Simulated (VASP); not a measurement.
Input of a VASP 6.6.1 run:

INCAR

```
SYSTEM = ScAlN2
PREC = Accurate ; ENCUT = 600
EDIFF = 1E-6 ; ISMEAR = 0
SIGMA = 0.01 ; LREAL = .False.
LASPH = .True. ; NELM = 120
ALGO = Normal ; ISIF = 2
LWAVE = .False. ; LCHARG = .True.
GGA = PE ; LELF = .True.
LVHAR = .True. ; NBANDS = 20
GGA_COMPAT = .False.
```

KPOINTS

```
regular mesh
0
Gamma
  6 6 4
  0 0 0
```

File POSCAR:

```
ScAlN2
1.0
    3.3222976074      0.0000000000      0.0000000000
   -1.6611488037      2.8771941269      0.0000000000
    0.0000000000      0.0000000000      5.1666431235
Al Sc N
1 1 2
Direct
    0.3333333333      0.6666666667     -0.0010057897
    0.6666666667      0.3333333333      0.4856997081
    0.3333333333      0.6666666667      0.3620601101
    0.6666666667      0.3333333333      0.9032459716
```

Potentials or basis: VASP PAW PBE potentials, release 64 (Al, Sc_sv, N).

Command:

```console
$ cat potpaw_PBE.64/Al/POTCAR potpaw_PBE.64/Sc_sv/POTCAR potpaw_PBE.64/N/POTCAR > POTCAR
$ mpirun -np 1 vasp_std > vasp.out
```

(1) Predict the pressure.

(2) Predict the band gap on the k mesh.

(3) Predict the largest force.

Answers

(1) 3.0 GPa.

(2) 3.20 eV.

(3) 0.129 eV/Å.

Caveat: the cell stands under pressure.

Time and hardware: the PBE single point behind this (4 atoms in its input) took 28 s of wall time on one MPI rank of AMD EPYC 7R13 (Zen 3). The host was shared with other jobs, which can slow a run.
